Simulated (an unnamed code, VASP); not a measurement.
# Two plane-wave programs on Au

```
Au
1.0
     4.64635    0.00000    0.00000
    -2.32318    4.02386    0.00000
     0.00000    0.00000    2.88074
Au
3
Direct
  0.00000 0.00000 0.00000
  0.33333 0.66667 0.50000
  0.66667 0.33333 0.50000
```

Alike in both runs: task relaxation of cell and atoms; functional PBE; k mesh 9 × 9 × 12; occupations fermi-dirac, width 0.08 eV; no spin polarisation.

```csv
,VASP,unnamed code
version,VASP 6.6.1,unnamed code
potentials or method,"VASP PAW PBE potentials, release 64 (Au)","PAW with the unnamed code's default frozen-core files, scalar-relativistic"
plane-wave cutoff (eV),600,420
valence electrons in the cell,33,57
```

The unnamed code gave:

```
relaxed volume (Å³/atom)                                                      : 18.34
relaxed length of the cell vector where the two differ most in proportion (Å) : 4.757
```

Estimate VASP's values.

relaxed volume (Å³/atom): 18.32; relaxed length of the cell vector where the two differ most in proportion (Å): 4.755.

VASP's potentials hold 33 valence electrons a cell and the unnamed code's 57, so a difference there can come from the potentials and not from the codes.

Neither program's run includes spin-orbit coupling.

How long it took:

- unnamed code: 28 s of wall time on 1 thread of an Arm Neoverse V2, started by `dft run input.yaml --threads 1 --pin off --max-ram 3072MiB --backend cpu --events-out ev --progress --plain --runs-dir out`.

Each run was timed once on a shared host, so it is rough. The unnamed code's time covers its whole relaxation, of 6 steps. The unnamed code was a development build. These times show the scale of the cost.
